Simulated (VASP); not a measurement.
# CoSn (P6/mmm) in VASP: notebook, part 2 of 3

VASP 6.6.1. Earlier steps stand in the parts before.

### 3 Single point, PBE (15.07 Å³/atom)

This run uses another cell than the first one, of 15.07 Å³/atom.

Input file INCAR:

```
PREC     = Accurate       # precision mode
ENCUT    = 520            # plane-wave cutoff, eV
EDIFF    = 1E-6           # SCF threshold, eV
ISMEAR   = 0              # smearing method
SIGMA    = 0.1            # smearing width, eV
LREAL    = False          # projectors in reciprocal space
LASPH    = True           # aspherical terms in the spheres
NELM     = 100            # most SCF steps
ALGO     = Fast           # electronic algorithm
ISIF     = 2              # what is computed and relaxed
LWAVE    = False          # write WAVECAR
LCHARG   = False          # write CHGCAR
GGA      = PE             # functional
NBANDS   = 44             # bands
```

Input file KPOINTS:

```
regular mesh
0
Gamma
  9 9 8
```

Input file POSCAR:

```
CoSn
1.0
    5.0756571017      0.0000000000      0.0000000000
   -2.5378285509      4.3956479910      0.0000000000
    0.0000000000      0.0000000000      4.0537749292
Co Sn
3 3
Direct
    0.0000000000      0.5000000000      0.0000000000
    0.5000000000      0.5000000000      0.0000000000
    0.5000000000      0.0000000000      0.0000000000
    0.6666666667      0.3333333333      0.5000000000
    0.3333333333      0.6666666667      0.5000000000
    0.0000000000      0.0000000000      0.0000000000
```

Potentials or basis: VASP PAW PBE potentials, release 64 (Co, Sn_d).

Command:

```console
$ cat potpaw_PBE.64/Co/POTCAR potpaw_PBE.64/Sn_d/POTCAR > POTCAR
$ mpirun -np 1 vasp_std > vasp.out
```

OUTCAR:

```text
PREC = Accurate
   ENCUT = 520
   EDIFF = 1E-6
   ISMEAR = 0
   LREAL = False
   LASPH = True
   NELM = 100
   ISIF = 2
   GGA = PE

 ion  position               nearest neighbor table
   1  0.000  0.500  0.000-   4 2.50   5 2.50   4 2.50   5 2.50   2 2.54   2 2.54   3 2.54   3 2.54
                             6 2.54   6 2.54
   2  0.500  0.500  0.000-   4 2.50   5 2.50   4 2.50   5 2.50   1 2.54   1 2.54   6 2.54   6 2.54
                             3 2.54   3 2.54
   3  0.500  0.000  0.000-   4 2.50   5 2.50   4 2.50   5 2.50   6 2.54   6 2.54   1 2.54   1 2.54
                             2 2.54   2 2.54
   4  0.667  0.333  0.500-   1 2.50   1 2.50   3 2.50   3 2.50   2 2.50   2 2.50   5 2.93   5 2.93
                             5 2.93   6 3.56   6 3.56   6 3.56   6 3.56   6 3.56   6 3.56
   5  0.333  0.667  0.500-   1 2.50   1 2.50   3 2.50   3 2.50   2 2.50   2 2.50   4 2.93   4 2.93
                             4 2.93   6 3.56   6 3.56   6 3.56   6 3.56   6 3.56   6 3.56
   6  0.000  0.000  0.000-   3 2.54   3 2.54   2 2.54   2 2.54   1 2.54   1 2.54   5 3.56   4 3.56
                             5 3.56   4 3.56   4 3.56   5 3.56   5 3.56   4 3.56   5 3.56   5 3.56

  LATTYP: Found a hexagonal cell.
 ALAT       =     5.0756571017
 C/A-ratio  =     0.7986699747

  Lattice vectors:

 A1 = (   5.0756571017,   0.0000000000,   0.0000000000)
 A2 = (  -2.5378285509,   4.3956479910,   0.0000000000)
 A3 = (   0.0000000000,   0.0000000000,   4.0537749292)

Analysis of symmetry for initial positions (statically):
=====================================================================
 Subroutine PRICEL returns:
 Original cell was already a primitive cell.

 Routine SETGRP: Setting up the symmetry group for a
 hexagonal supercell.

 Subroutine GETGRP returns: Found 24 space group operations
 (whereof 24 operations were pure point group operations)
 out of a pool of 24 trial point group operations.

The static configuration has the point symmetry D_6h.

Analysis of symmetry for dynamics (positions and initial velocities):
[... 139 lines left out ...]
     AMIX_MAG =   1.60;   BMIX_MAG =  1.00
  volume/ion in A,a.u.               =      15.07       101.72
  Fermi-wavevector in a.u.,A,eV,Ry     =   1.495890  2.826822 30.445569  2.237686
  Thomas-Fermi vector in A             =   2.607977
   LORBIT       =      0    0 simple, 1 ext, 2 COOP (PROOUT), +10 PAW based schemes
   GGA     = PE    functional components
   LHFCALC =     F    Hartree Fock is set to
   AEXX    =    0.0000 exact exchange contribution
   IVDW    =     0    specifies the selected vdW correction
   LEPSILON=     F    determine dielectric tensor
   LRPA    =     F    only Hartree local field effects (RPA)
 non-spin polarized calculation
 RMM-DIIS sequential band-by-band and
 Gauss-broadening in eV      SIGMA  =   0.10
  energy-cutoff  :      520.00
  volume of cell :       90.44
 maximum number of plane-waves:      2452
 NGX is ok and might be reduce to    40
   NGX = 19   NGY = 19   NGZ = 15

 number of electron      69.0000020 magnetization

 Free energy of the ion-electron system (eV)
  ---------------------------------------------------
  ext. energy  EPLUGINS =         0.00000000
  ---------------------------------------------------
  free energy    TOTEN  =       -32.50944733 eV

  energy without entropy =      -32.49864589  energy(sigma->0) =      -32.50404661

 E-fermi :  11.5939     XC(G=0): -12.3909

 val. band max:       11.5880537288   @ k =   0.3333   0.3333   0.2500
 cond. band min:      11.5958046992   @ k =   0.3333  -0.0000   0.1250
 fundamental gap:      0.0077509704
 Fermi energy:        11.5939014589

 k-point     1 :       0.0000    0.0000    0.0000
  band No.  band energies     occupation
      1      -9.9554      2.00000
      2      -9.8745      2.00000
      3      -9.8745      2.00000
      4      -9.8318      2.00000
      5      -9.8318      2.00000
      6      -9.7991      2.00000
[... 1117 lines left out ...]
     43      18.9832      0.00000
     44      19.3440      0.00000

 [... further k-points ...]
[... 5 lines left out ...]
  --------------------------------------------------------------------------------------
  -------------------------------------------------------------------------------------
  Total       12.4646696     12.4646696     12.4281885     -0.0000000     -0.0000000      0.0000000
  in kB      220.8088824    220.8088824    220.1626275     -0.0000000     -0.0000000      0.0000000
  external PRESSURE =     220.5934641 kB  Pullay stress =       0.0000000 kB

 VOLUME and BASIS-vectors are now :
 -----------------------------------------------------------------------------
  energy-cutoff  :      520.00
  volume of cell :       90.44
      direct lattice vectors                 reciprocal lattice vectors
     5.075657102  0.000000000  0.000000000     0.197018825  0.113748872  0.000000000
    -2.537828551  4.395647991  0.000000000     0.000000000  0.227497744  0.000000000
     0.000000000  0.000000000  4.053774929     0.000000000  0.000000000  0.246683651

 POSITION                                       TOTAL-FORCE (eV/Angst)
 -----------------------------------------------------------------------------------
     -1.26891      2.19782      0.00000        -0.000000      0.000000      0.000000
      1.26891      2.19782      0.00000        -0.000000      0.000000      0.000000
      2.53783      0.00000      0.00000        -0.000000      0.000000      0.000000
      2.53783      1.46522      2.02689        -0.000000     -0.000000      0.000000
     -0.00000      2.93043      2.02689         0.000000      0.000000      0.000000
      0.00000      0.00000      0.00000        -0.000000      0.000000      0.000000
 -----------------------------------------------------------------------------------
    total drift:                               -0.000000      0.000000     -0.000000

  FREE ENERGIE OF THE ION-ELECTRON SYSTEM (eV)
  ---------------------------------------------------
  free  energy   TOTEN  =       -32.5094473320 eV

  energy  without entropy=      -32.4986458878  energy(sigma->0) =      -32.50404661
```

stdout:

```text
POSCAR found type information on POSCAR CoSn
 POSCAR found :  2 types and       6 ions
 scaLAPACK will be used
 LDA part: xc-table for (Slater+PW92), standard interpolation
 POSCAR, INCAR and KPOINTS ok, starting setup
 FFT: planning ... GRIDC
 FFT: planning ... GRID_SOFT
 FFT: planning ... GRID
 WAVECAR not read
 entering main loop
```

Wall time 2.5 min (1 thread of Intel Xeon 6975P-C (Granite Rapids), shared host); peak memory 0.33 GiB.

What came out:

- Free energy: -32.5094 eV
- Pressure: 22.1 GPa
- Band gap on the k mesh: zero (an odd number of electrons rules out a gap without spin polarisation)

Levels at points of the mesh, in eV from the Fermi level:
```csv
k point,band 31,band 32,band 33,band 34,band 35,band 36,band 37,band 38
"(0.00, 0.00, 0.00)",-0.48,-0.48,-0.44,-0.44,0.64,0.93,1.64,1.64
"(0.00, 0.00, 0.50)",-1.04,-0.59,-0.55,-0.55,-0.43,-0.43,-0.21,0.65
```

Caveat: the cell stands under pressure; spin-orbit coupling is left out, which moves the levels of the heavy elements; the run has no spin polarisation.

(Part 2 of 3 ends here.)
